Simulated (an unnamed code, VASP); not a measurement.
# H2C18O in VASP and in the unnamed code

```
C O H
1.0
     7.39800    0.00000    0.00000
    -3.69900    6.40686    0.00000
     0.00000    0.00000   13.00000
C O H
18 1 2
Cartesian
  -0.0422 0.0402 0.7088
  1.2070 0.7607 0.7096
  -1.2707 2.1903 0.7081
  -0.0420 2.8998 0.7087
  -2.4922 4.3140 0.7078
  -1.2703 5.0200 0.7083
  2.4287 0.0542 0.7087
  3.6572 0.7639 0.7074
  1.2060 2.1796 0.7089
  2.4282 2.8846 0.7075
  -0.0416 4.3108 0.7078
  1.2057 5.0310 0.7044
  4.9044 0.0431 0.7047
  6.1258 0.7498 0.7064
  3.6567 2.1750 0.7080
  4.9046 2.8952 0.7080
  2.4269 4.3248 0.7042
  3.6567 5.0337 0.7058
  2.6341 5.4820 3.6912
  3.1349 5.7339 2.8925
  2.7574 6.2246 4.3032
```

Alike in both runs: functional LDA; k mesh 2 × 2 × 1; occupations gaussian, width 0.05 eV; no spin polarisation.

The unnamed code relaxed the structure, and its values are those at the end. VASP's run is a single point on that final structure, the one shown.

```csv
,VASP,unnamed code
version,VASP 6.6.1,unnamed code
potentials or method,"VASP PAW LDA potentials, release 64 (C_h, O_h, H_h)","scalar-relativistic, plane waves, PAW"
plane-wave cutoff (eV),1000,420
valence electrons in the cell,80,80
```

VASP gave:

| Item | Value |
| --- | --- |
| rms of the force components (eV/Å) | 0.017 |

Problem. Which values does the unnamed code return?

Solution. rms of the force components (eV/Å): 0.008.

LDA's correlation is that of Perdew and Zunger in VASP and of Perdew and Wang (1992) in the unnamed code. The unnamed code's warnings: xc potential rough in thin density.

The k mesh is coarse, so the values compare programs but aren't converged.

How long it took:

|  | VASP | unnamed code |
| --- | --- | --- |
| wall time | not given | 6.1 min |
| run on | 1 core | 1 thread |
| processor | Intel Xeon 6975P-C (Granite Rapids) | Arm Neoverse V2 |
| launch command | `mpirun -np 1 vasp_std > vasp.out` | `dft run input.yaml --threads 1 --pin off --max-ram 3072MiB --backend cpu --events-out ev --progress --plain --runs-dir out` |

Each run was timed once on a shared host, so it is rough. The unnamed code's time covers its whole relaxation, of 55 steps. The unnamed code was a development build.
